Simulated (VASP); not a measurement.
A run of VASP 6.6.1 is set up as follows.

File INCAR:

```
PREC = Accurate
ENCUT = 420
EDIFF = 1E-6
ISMEAR = -1
SIGMA = 0.01
LREAL = Auto
LASPH = True
NELM = 120
ALGO = Normal
ISIF = 2
LWAVE = False
LCHARG = True
GGA = PE
LELF = True
LVHAR = True
NELECT = 124.0
NBANDS = 82
GGA_COMPAT = False
```

The input KPOINTS:

```
Automatic mesh
0
Gamma
  1 1 1
```

The input POSCAR:

```
Si30B
1.0
   -5.4697269700      5.4697269700      5.4697269700
    5.4697269700     -5.4697269700      5.4697269700
    5.4697269700      5.4697269700     -5.4697269700
Si B
30 1
Direct
    0.0103110466      0.0062534510      0.2601491061
    0.0102187581      0.2603393688      0.0061375777
   -0.0092896671      0.4850464760      0.7399688143
   -0.0092939725      0.7401657994      0.4849068018
    0.2307392599     -0.0168590914     -0.0170531990
    0.2596415211      0.2614353675      0.7505972094
    0.2595723711      0.7507652979      0.2613365503
    0.4906539730     -0.0080996633      0.7368930958
    0.4975029877      0.2741507420      0.4648651088
    0.4974547301      0.4651362423      0.2738357551
    0.4907209422      0.7371373078     -0.0082463123
    0.7364609164     -0.0118595913      0.4943858013
    0.7630697434      0.2481079063      0.2479502605
    0.7365477325      0.4946390575     -0.0118628690
    0.8585212670      0.8543189004      0.8541378315
    0.0011277441      0.0054339908      0.5101677650
    0.0307149059      0.2699375294      0.2698384244
    0.0011299719      0.5103565670      0.0052514019
   -0.0139624469      0.7263639170      0.7262079834
    0.2522707788     -0.0032706788      0.2442528116
    0.2521652450      0.2444325750     -0.0034268820
    0.2418262108      0.4972547549      0.7245776730
    0.2417931798      0.7246497430      0.4971423646
    0.4992378711      0.0001412365     -0.0000465438
    0.4959052735      0.2523886221      0.7247001757
    0.4956976863      0.7247376063      0.2520768938
    0.7511879021      0.0125444115      0.7540679225
    0.7420485708      0.2410419319      0.4859002747
    0.7420355368      0.4860832245      0.2409620060
    0.7512345275      0.7542312508      0.0123707684
    0.1799558947      0.4951048266      0.4950436035
```

Potentials or basis: VASP PAW PBE potentials, release 64 (Si, B).

Run with:

```sh
$ cat potpaw_PBE.64/Si/POTCAR potpaw_PBE.64/B/POTCAR > POTCAR
$ mpirun -np 1 vasp_gam > vasp.out
```

(1) Estimate the largest force.

Answers

(1) 0.012 eV/Å.

Caveat: the k points lie up to 0.81 Å⁻¹ apart, too coarse for converged energies, forces and pressures; the cell carries a net charge on a neutralising background, which shifts energy and pressure.

Cost: the PBE single point behind this (31 atoms in its input) took 2.2 min of wall time on one MPI rank of Intel Xeon (Emerald Rapids). The host was shared with other jobs, which can slow a run.
